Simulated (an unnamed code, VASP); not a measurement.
WC: VASP beside the unnamed code

File INCAR:

```
PREC     = Accurate       # precision mode
ENCUT    = 520            # plane-wave cutoff, eV
EDIFF    = 1E-7           # SCF threshold, eV
ISMEAR   = 0              # smearing method
SIGMA    = 0.1            # smearing width, eV
LREAL    = False          # projectors in reciprocal space
LASPH    = True           # aspherical terms in the spheres
NELM     = 100            # most SCF steps
ALGO     = Normal         # electronic algorithm
ISIF     = 2              # what is computed and relaxed
LWAVE    = False          # write WAVECAR
LCHARG   = False          # write CHGCAR
GGA      = PE             # functional
NBANDS   = 16             # bands
```

File KPOINTS:

```
Automatic mesh
0
Gamma
  15 15 14
```

The input POSCAR:

```
WC
1.0
    2.9005014360      0.0000000000      0.0000000000
   -1.4502507180      2.5119079273      0.0000000000
    0.0000000000      0.0000000000      2.8290000000
W C
1 1
Direct
    0.0007824357      0.0464467661     -0.1238600212
    0.6666666667      0.3333333333      0.5000000000
```

Input for the unnamed code:

```yaml
crystal:
  lattice:
    - [2.900501436, 0.0, 0.0]
    - [-1.450250718, 2.5119079273, 0.0]
    - [0.0, 0.0, 2.829]
  atoms:
    - { symbol: W, position: [0.0007824357, 0.0464467661, -0.1238600212] }
    - { symbol: C, position: [0.6666666667, 0.3333333333, 0.5] }
basis:
  ecutwfc: 420
kpoints:
  mp_grid: { grid: [15, 15, 14] }
hamiltonian:
  xc: pbe
scf:
  occupations: { method: gaussian, width: 0.1 }
output:
  forces: true
  stress: true
  eigenvalues: true
```

Change from the starting cell: one atom moved.

Alike in both runs: task single point; functional PBE; k mesh 15 × 15 × 14; occupations gaussian, width 0.1 eV; no spin polarisation.

|  | VASP | unnamed code |
| --- | --- | --- |
| version | VASP 6.6.1 | unnamed code |
| potentials or method | VASP PAW PBE potentials, release 64 (W_sv, C) | scalar-relativistic, plane waves, PAW |
| plane-wave cutoff (eV) | 520 | 420 |
| valence electrons in the cell | 18 | 18 |

|  | VASP | unnamed code | unnamed code less VASP |
| --- | --- | --- | --- |
| gap on the k mesh at the Fermi level (eV) | none | none | - |
| rms of the force components (eV/Å) | 3.983 | 3.948 | -0.0347 |

Atom by atom the forces differ by 0.035 eV/Å (rms over components). A gap of «none» marks a metal or a gap that the smearing closes.

Neither program's run includes spin-orbit coupling.
